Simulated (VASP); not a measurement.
# Ta in VASP: a series of runs

Runs on Ta. Level: PBEsol. Tasks: electric field gradients.

Program: VASP 6.6.1. These are calculated values, not measurements. Logs are shortened: lines on timing, memory, paths and dates and some standing lists are left out, and cuts for length are marked.

## 1. The cell of the first run

Symmetry: R-3m, No. 166, trigonal system. Conventional cell: a = 4.647 Å, b = 4.647 Å, c = 2.889 Å, α = 90.00°, β = 90.00°, γ = 120.00°. Ta (site symmetry -3m) has 14 Ta at 2.85 to 3.30 Å within 3.8 Å.

## 2. Electric field gradients, PBEsol (equal xy, yz and zx shear strains of +1 %)

File INCAR:

```
SYSTEM = Ta
PREC = Accurate
ENCUT = 400
EDIFF = 1E-8
ISMEAR = -1
SIGMA = 0.05
LREAL = .FALSE.
LASPH = .TRUE.
NELM = 120
ALGO = Normal
ISIF = 2
LWAVE = .FALSE.
LCHARG = .FALSE.
GGA = PS
LEFG = .TRUE.
NBANDS = 12
GGA_COMPAT = .FALSE.
```

File KPOINTS:

```
Automatic mesh
0
G
  15 15 15
  0 0 0
```

File POSCAR:

```
Ta
1.0
   -1.6347672000      1.6512800000      1.6512800000
    1.6512800000     -1.6347672000      1.6512800000
    1.6512800000      1.6512800000     -1.6347672000
Ta
1
Direct
    0.0000000000      0.0000000000      0.0000000000
```

Potentials or basis: VASP PAW PBE potentials, release 64 (Ta_pv).

Started as:

```bash
$ cat potpaw_PBE.64/Ta_pv/POTCAR > POTCAR
$ mpirun -np 1 vasp_std > vasp.out
```

OUTCAR:

```text
SYSTEM = Ta
   PREC = Accurate
   ENCUT = 400
   EDIFF = 1E-8
   ISMEAR = -1
   LREAL = .FALSE.
   LASPH = .TRUE.
   NELM = 120
   ISIF = 2
   GGA = PS

 ion  position               nearest neighbor table
   1  0.000  0.000  0.000-

  LATTYP: Found a trigonal (rhomboedric) cell.
 ALAT       =     2.8505990730
 COS(alpha) =    -0.3288480252

  Lattice vectors:

 A1 = (  -1.6347672000,   1.6512800000,   1.6512800000)
 A2 = (   1.6512800000,  -1.6347672000,   1.6512800000)
 A3 = (   1.6512800000,   1.6512800000,  -1.6347672000)

Analysis of symmetry for initial positions (statically):
=====================================================================
 Subroutine PRICEL returns:
 Original cell was already a primitive cell.

 Routine SETGRP: Setting up the symmetry group for a
 trigonal (rhombohedral) supercell.

 Subroutine GETGRP returns: Found 12 space group operations
 (whereof 12 operations were pure point group operations)
 out of a pool of 12 trial point group operations.

The static configuration has the point symmetry D_3d.

Analysis of symmetry for dynamics (positions and initial velocities):
=====================================================================
 Subroutine PRICEL returns:
 Original cell was already a primitive cell.

 Routine SETGRP: Setting up the symmetry group for a
 trigonal (rhombohedral) supercell.

 Subroutine GETGRP returns: Found 12 space group operations
 (whereof 12 operations were pure point group operations)
 out of a pool of 12 trial point group operations.

The dynamic configuration has the point symmetry D_3d.

 Subroutine INISYM returns: Found 12 space group operations
 (whereof 12 operations are pure point group operations),
 and found     1 'primitive' translations

----------------------------------------------------------------------------------------

                                     Primitive cell

  volume of cell :      18.0090

  direct lattice vectors                    reciprocal lattice vectors
    -1.634767200  1.651280000  1.651280000    -0.003013040  0.301303953  0.301303953
     1.651280000 -1.634767200  1.651280000     0.301303953 -0.003013040  0.301303953
     1.651280000  1.651280000 -1.634767200     0.301303953  0.301303953 -0.003013040

  length of vectors
[... 124 lines left out ...]

  energy without entropy =      -12.54004125  energy(sigma->0) =      -12.54530067

 E-fermi :   5.3196     XC(G=0): -12.7288

 val. band max:        5.3167821645   @ k =  -0.1333   0.2667   0.1333
 cond. band min:       5.3229244287   @ k =  -0.2000   0.2000   0.0667
 fundamental gap:      0.0061422641
 Fermi energy:         5.3195802183

 k-point     1 :       0.0000    0.0000    0.0000
  band No.  band energies     occupation
      1     -27.7300      2.00000
      2     -27.6861      2.00000
      3     -27.6861      2.00000
      4      -2.6078      2.00000
      5       5.9575      0.00001
      6       5.9575      0.00001
      7       6.2048      0.00000
      8       9.3202      0.00000
      9       9.3202      0.00000
     10      19.9899      0.00000
     11      20.2708      0.00000
     12      20.2708      0.00000
[... 331 lines left out ...]
 k-point    24 :       0.2000    0.1333   -0.0000
  band No.  band energies     occupation
      1     -28.4106      2.00000
      2     -27.9292      2.00000
      3     -27.7549      2.00000
      4       0.3593      2.00000
      5       4.5470      2.00000
      6       4.7696      1.99997
      7       8.4437      0.00000
      8       9.7140      0.00000
      9      10.0478      0.00000
     10      19.9411      0.00000
     11      20.3015      0.00000
     12      21.9778      0.00000

 [... further k-points ...]

------------------------ aborting loop because EDIFF is reached ----------------------------------------

  FORCE on cell =-STRESS in cart. coord.  units (eV):
  Direction    XX          YY          ZZ          XY          YZ          ZX
  --------------------------------------------------------------------------------------
  -------------------------------------------------------------------------------------
  Total       -0.4366216     -0.4366216     -0.4366216     -0.0810703     -0.0810703     -0.0810703
  in kB      -38.8441933    -38.8441933    -38.8441933     -7.2124473     -7.2124473     -7.2124473
  external PRESSURE =     -38.8441933 kB  Pullay stress =       0.0000000 kB

 VOLUME and BASIS-vectors are now :
 -----------------------------------------------------------------------------
  energy-cutoff  :      400.00
  volume of cell :       18.01
      direct lattice vectors                 reciprocal lattice vectors
    -1.634767200  1.651280000  1.651280000    -0.003013040  0.301303953  0.301303953
     1.651280000 -1.634767200  1.651280000     0.301303953 -0.003013040  0.301303953
     1.651280000  1.651280000 -1.634767200     0.301303953  0.301303953 -0.003013040

 POSITION                                       TOTAL-FORCE (eV/Angst)
 -----------------------------------------------------------------------------------
      0.00000      0.00000      0.00000         0.000000      0.000000      0.000000
 -----------------------------------------------------------------------------------
    total drift:                                0.000000      0.000000      0.000000

  FREE ENERGIE OF THE ION-ELECTRON SYSTEM (eV)
  ---------------------------------------------------
  free  energy   TOTEN  =       -12.5505600936 eV

  energy  without entropy=      -12.5400412549  energy(sigma->0) =      -12.54530067

 Electric field gradients (V/A^2)
---------------------------------------------------------------------
 ion       V_xx      V_yy      V_zz      V_xy      V_xz      V_yz
---------------------------------------------------------------------
   1      -0.000     0.000     0.000    -8.258    -8.258    -8.258
---------------------------------------------------------------------

 Electric field gradients after diagonalization (V/A^2)
 (convention: |V_zz| > |V_xx| > |V_yy|)
----------------------------------------------------------------------
 ion       V_xx      V_yy      V_zz     asymmetry (V_yy - V_xx)/ V_zz
----------------------------------------------------------------------
   1       8.258     8.258   -16.516       0.000
----------------------------------------------------------------------

           NMR quadrupolar parameters

 Cq : quadrupolar parameter    Cq=e*Q*V_zz/h
 eta: asymmetry parameters     (V_yy - V_xx)/ V_zz
 Q  : nuclear electric quadrupole moment in mb (millibarn)
----------------------------------------------------------------------
 ion       Cq(MHz)       eta       Q (mb)
----------------------------------------------------------------------
   1      -0.040       0.000       1.000
----------------------------------------------------------------------
```

Wall time 41 s (1 thread of Intel Xeon 8481C, shared host); peak memory 0.16 GiB.

Results:

```yaml
Free_energy: -12.5506 eV
Pressure: -3.9 GPa
Band_gap_on_the_k_mesh: zero (an odd number of electrons rules out a gap without spin polarisation)
Largest_electric_field_gradient_by_atom: Ta -16.5 V/Å²
```

Electric field gradients, principal values (V/Å²):
```
atom  least  middle  greatest (by size)
1 Ta  8.258   8.258             -16.516
```

Caveat: the cell differs from its parent crystal (equal xy, yz and zx shear strains of +1 %); the cell stands under tension; without QUAD_EFG the Cq values of the log hold for a quadrupole moment of 1 mb, not for the nuclei; the PAW data sets were made with another functional, which shifts forces and pressure a little; spin-orbit coupling is left out, which moves the levels of the heavy elements.

(Part 1 of 2 ends here.)

The gap in the log of VASP goes by the Fermi energy; the results here count the filled bands.